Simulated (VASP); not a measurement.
**BePt3: relaxation of cell and atoms with PBE**

BePt3:

```
CELL_PARAMETERS angstrom
3.83968 0.00000 0.00000
0.00000 3.83968 0.00000
0.00000 0.00000 3.83968
ATOMIC_POSITIONS crystal
Be 0.00000 0.00000 0.00000
Pt 0.00000 0.50000 0.50000
Pt 0.50000 0.00000 0.50000
Pt 0.50000 0.50000 0.00000
```

```
Program                : VASP 6.6.1
Task                   : relaxation of cell and atoms
Functional             : PBE
Potentials or basis    : VASP PAW PBE potentials, release 64 (Be, Pt)
Cutoff                 : 600 eV
k mesh                 : 12 × 12 × 12
Occupations            : gaussian, width 0.1 eV
Spin                   : no spin polarisation
Dipole correction      : no
Further INCAR settings : ALGO = Fast; EDIFF = 1e-07; IBRION = 2; EDIFFG = -0.01; NSW = 100; ISIF = 3
```

* Relaxed volume: 14.12 Å³/atom
* Relaxed cell: a = 3.837 Å, b = 3.837 Å, c = 3.837 Å, α = 90.00°, β = 90.00°, γ = 90.00°
* Space group after relaxing (to 0.1 Å): Pm-3m (No. 221)
* Energy gained by relaxing: 0.1 meV/atom
* Ionic steps: 3
* Pressure after relaxing: 0.0 GPa
* Band gap on the k mesh: zero (bands 16 and 17 overlap by 1.13 eV)

Step by step:
```tsv
step	energy change (eV)	largest force (eV/Å)	pressure (GPa)	volume (Å³)
1	0.0000	0.0000	-0.50	56.61
2	0.0005	0.0000	0.96	56.25
3	-0.0002	0.0000	0.02	56.48
```

Final structure:
```
CELL_PARAMETERS angstrom
3.83680 0.00000 0.00000
0.00000 3.83680 0.00000
0.00000 0.00000 3.83680
ATOMIC_POSITIONS crystal
Be 0.00000 0.00000 0.00000
Pt 0.00000 0.50000 0.50000
Pt 0.50000 0.00000 0.50000
Pt 0.50000 0.50000 0.00000
```

Levels at points of the mesh, in eV from the Fermi level:
```csv
k point,band 13,band 14,band 15,band 16,band 17,band 18,band 19,band 20
"(0.00, 0.00, 0.00)",0.38,0.64,0.64,0.64,0.85,0.85,0.85,7.32
"(0.50, 0.00, 0.00)",-2.00,-2.00,-1.71,-0.59,0.86,5.40,5.49,5.49
"(0.50, 0.50, 0.00)",-2.42,-1.87,-1.62,-1.27,0.06,2.01,2.01,7.61
"(0.50, 0.50, 0.50)",-1.49,-1.43,-1.43,-0.27,0.38,0.38,0.38,4.93
```

Wall time 4.4 min on 1 thread of Intel Xeon 8259CL (shared host), peak memory 0.23 GiB.

Caveat: spin-orbit coupling is left out, which moves the levels of the heavy elements.
